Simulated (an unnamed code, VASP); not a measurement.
Two plane-wave programs on Zn

```
CELL_PARAMETERS angstrom
2.62483 0.00000 0.00000
-1.31241 2.27317 0.00000
0.00000 0.00000 4.94670
ATOMIC_POSITIONS crystal
Zn 0.33333 0.66667 0.25000
Zn 0.66667 0.33333 0.75000
```

Change from the starting cell: strain -0.0150 x Voigt [1, 1, 0, 0, 0, 0], atoms carried along.

Alike in both runs: task single point; functional PBE; k mesh 24 × 24 × 10; occupations gaussian, width 0.15 eV; no spin polarisation.

|  | VASP | unnamed code |
| --- | --- | --- |
| version | VASP 6.6.1 | unnamed code |
| potentials or method | VASP PAW PBE potentials, release 64 (Zn) | scalar-relativistic, plane waves, PAW |
| plane-wave cutoff (eV) | 520 | 420 |
| valence electrons in the cell | 24 | 24 |

|  | VASP | unnamed code | unnamed code less VASP |
| --- | --- | --- | --- |
| gap on the k mesh at the Fermi level (eV) | none | none | - |
| pressure (GPa) | 3.2 | 2.4 | -0.77 |
| traceless stress, the component that is largest in VASP (GPa) | -0.09 | 0.06 | +0.156 |

A gap of «none» marks a metal or a gap that the smearing closes.

Run times:

- unnamed code: 8.3 s of wall time on 1 thread of an Arm Neoverse V1, started by `dft run input.yaml --threads 1 --pin off --max-ram 2560MiB --backend cpu --events-out ev --progress --plain --runs-dir out`.

Each time is that of a single run on a host shared with other jobs, which can slow it. A time includes anything else that the run computed. The unnamed code was a development build.
